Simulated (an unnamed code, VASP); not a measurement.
# Hf4ScN in VASP and in the unnamed code

INCAR

```
SYSTEM = Hf4ScN
PREC = Accurate ; ENCUT = 600
EDIFF = 1E-6 ; ISMEAR = 0
SIGMA = 0.1 ; LREAL = .FALSE.
LASPH = .TRUE. ; NELM = 120
ALGO = Normal ; ISIF = 2
LWAVE = .FALSE. ; LCHARG = .FALSE.
GGA = PE ; NBANDS = 37
GGA_COMPAT = .FALSE.
```

File KPOINTS:

```
regular mesh
0
G
  4 4 4
  0 0 0
```

Contents of POSCAR:

```
Hf4ScN
1.0
    4.3950909800      0.0000000000      0.0000000000
    0.0000000000      4.3950909800      0.0000000000
    0.0000000000      0.0000000000      5.3094755900
Hf Sc N
4 1 1
Direct
    0.0000000000      0.5000000000      0.2840349700
    0.5000000000      0.0000000000      0.7159650300
    0.0000000000      0.5000000000      0.7159650300
    0.5000000000      0.0000000000      0.2840349700
    0.5000000000      0.5000000000      0.5000000000
    0.0000000000      0.0000000000      0.5000000000
```

Input for the unnamed code:

```yaml
crystal:
  lattice:
    - [4.39509098, 0.0, 0.0]
    - [0.0, 4.39509098, 0.0]
    - [0.0, 0.0, 5.30947559]
  atoms:
    - { symbol: Hf, position: [0.0, 0.5, 0.28403497] }
    - { symbol: Hf, position: [0.5, 0.0, 0.71596503] }
    - { symbol: Hf, position: [0.0, 0.5, 0.71596503] }
    - { symbol: Hf, position: [0.5, 0.0, 0.28403497] }
    - { symbol: Sc, position: [0.5, 0.5, 0.5] }
    - { symbol: "N", position: [0.0, 0.0, 0.5] }
basis:
  ecutwfc: 420
kpoints:
  mp_grid: { grid: [4, 4, 4] }
hamiltonian:
  xc: pbe
scf:
  occupations: { method: gaussian, width: 0.1 }
  lower_state_search: "off"
output:
  forces: true
  stress: true
  eigenvalues: true
```

Alike in both runs: task single point; functional PBE; k mesh 4 × 4 × 4; occupations gaussian, width 0.1 eV; no spin polarisation.

|  | VASP | unnamed code |
| --- | --- | --- |
| version | VASP 6.6.1 | unnamed code |
| potentials or method | VASP PAW PBE potentials, release 64 (Hf_pv, Sc_sv, N) | scalar-relativistic, plane waves, PAW |
| plane-wave cutoff (eV) | 600 | 420 |
| valence electrons in the cell | 56 | 120 |

|  | VASP | unnamed code | unnamed code less VASP |
| --- | --- | --- | --- |
| gap on the k mesh at the Fermi level (eV) | none | none | - |
| rms of the force components (eV/Å) | 4.167 | 4.267 | +0.1005 |

Atom by atom the forces differ by 0.100 eV/Å (rms over components). A gap of «none» marks a metal or a gap that the smearing closes. The functional is the same, so the differences come from potentials, cutoffs and numerics. VASP's potentials hold 56 valence electrons a cell and the unnamed code's 120, so a difference there can come from the potentials and not from the codes.

Spin-orbit coupling is off throughout.

How long it took:

- unnamed code: 19 s of wall time on 1 thread of an Intel Xeon at 2.5 GHz (Skylake/Cascade Lake), started by `dft run input.yaml --threads 1 --pin off --max-ram 2560MiB --backend cpu --events-out ev --progress --plain --runs-dir out`.

Each run was timed once on a shared host, so it is rough. A time includes anything else that the run computed. The unnamed code was a development build.
